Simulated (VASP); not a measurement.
Input of a VASP 6.6.1 run:

The input INCAR:

```
PREC     = Accurate       # precision mode
ENCUT    = 600            # plane-wave cutoff, eV
EDIFF    = 1E-6           # SCF threshold, eV
ISMEAR   = 0              # smearing method
SIGMA    = 0.02           # smearing width, eV
LREAL    = F              # projectors in reciprocal space
LASPH    = T              # aspherical terms in the spheres
NELM     = 120            # most SCF steps
ALGO     = Normal         # electronic algorithm
ISIF     = 2              # what is computed and relaxed
LWAVE    = F              # write WAVECAR
LCHARG   = T              # write CHGCAR
GGA      = PE             # functional
LELF     = T              # ELF
LVHAR    = T            
NBANDS   = 28             # bands
GGA_COMPAT= F
```

The input KPOINTS:

```
Automatic mesh
0
Gamma
  8 8 8
```

POSCAR

```
BaTiO3
1.0
    4.0194531600      0.0000000000      0.0000000000
    0.0000000000      4.0194531600      0.0000000000
    0.0000000000      0.0000000000      4.0194531600
Ba Ti O
1 1 3
Direct
    0.0000000000      0.0000000000      0.0000000000
    0.5000000000      0.5000000000      0.5000000000
    0.5000000000      0.5000000000      0.0000000000
    0.0000000000      0.5000000000      0.5000000000
    0.5000000000      0.0000000000      0.5000000000
```

Potentials or basis: VASP PAW PBE potentials, release 64 (Ba_sv, Ti_sv, O).

The run is started by

```sh
$ cat potpaw_PBE.64/Ba_sv/POTCAR potpaw_PBE.64/Ti_sv/POTCAR potpaw_PBE.64/O/POTCAR > POTCAR
$ mpirun -np 1 vasp_std > vasp.out
```

(1) What does it give for the pressure?

(2) Predict the band gap on the k mesh.

Answers

(1) 1.5 GPa.

(2) 1.72 eV (least direct gap 1.88 eV).

Caveat: spin-orbit coupling is left out, which moves the levels of the heavy elements.

Timing: the PBE single point behind this (5 atoms in its input) took 64 s (wall time) on one MPI rank of Intel Xeon 8481C. The host was shared with other jobs, which can slow a run.
